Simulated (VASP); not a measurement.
## BTe: single point with PBE

Crystal: BTe.

```
CELL_PARAMETERS angstrom
3.53487 0.00000 0.00000
-1.76744 3.06129 0.00000
0.00000 0.00000 6.24827
ATOMIC_POSITIONS crystal
B 0.00000 0.00000 0.00000
B 0.00000 0.00000 0.50000
Te 0.33333 0.66667 0.25000
Te 0.66667 0.33333 0.75000
```

```json
{
  "Program": "VASP 6.6.1",
  "Task": "single point",
  "Functional": "PBE",
  "Potentials or basis": "VASP PAW PBE potentials, release 64 (B, Te)",
  "Cutoff": "500 eV",
  "k mesh": "15 × 15 × 8",
  "Occupations": "fermi-dirac, width 0.15 eV",
  "Spin": "no spin polarisation",
  "Dipole correction": "no",
  "Further INCAR settings": "ALGO = Normal; EDIFF = 1e-06; NBANDS = 17"
}
```

```json
{"Pressure": "-0.1 GPa", "Band gap on the k mesh": "zero (bands 9 and 10 overlap by 4.29 eV)"}
```

Levels at points of the mesh, in eV from the Fermi level:
| k point | band 7 | band 8 | band 9 | band 10 | band 11 | band 12 |
| --- | --- | --- | --- | --- | --- | --- |
| (0.00, 0.00, 0.00) | -0.72 | 0.16 | 0.16 | 1.42 | 1.42 | 2.22 |
| (0.00, 0.00, 0.50) | -0.65 | -0.65 | 1.41 | 1.41 | 2.53 | 2.53 |

It took 3.4 min on 1 thread of Intel Xeon 8481C (shared host), peak memory 0.28 GiB.

Caveat: spin-orbit coupling is left out, which moves the levels of the heavy elements.
